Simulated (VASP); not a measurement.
Crystal: FeO.

```
Fe O
1.0
     0.00000    2.19767    2.19767
     2.19767    0.00000    2.19767
     2.19767    2.19767    0.00000
Fe O
1 1
Direct
  0.00000 0.00000 0.00000
  0.50000 0.50000 0.50000
```

Program: VASP 6.6.1. Alike in all runs: task single point; potentials or basis VASP PAW PBE potentials, release 64 (Fe, O); spin collinear, ferromagnetic start; cell as given; cutoff (eV) 520; smearing fermi-dirac 0.05 eV.

Q: Order these runs on this cell by their pressure, lowest first.
A. level revPBE; k mesh 11 × 11 × 11
B. level PBEsol+D4; k mesh 11 × 11 × 11
C. level HSE06; k mesh 6 × 6 × 6; grid for exact exchange (PRECFOCK) Normal; share of exact exchange 0.25; screening parameter 0.2079 1/Å

A: B (-19.3 GPa), C (-16.0 GPa), A (-5.9 GPa).

Caveats: some runs use coarse meshes; the PAW data sets were made with another functional, which shifts forces and pressure a little; a cell with one magnetic atom can't hold antiferromagnetic order, which such compounds often take; the cell stands under tension (at least some runs).

Time and hardware: 3 timed runs behind this (inputs of 2 atoms) needed 63 s to 53 min of wall time each, on one MPI rank of Intel Xeon 8259CL or Intel Xeon Platinum 8259CL (Skylake/Cascade Lake). The hosts were shared, so the times are rough.
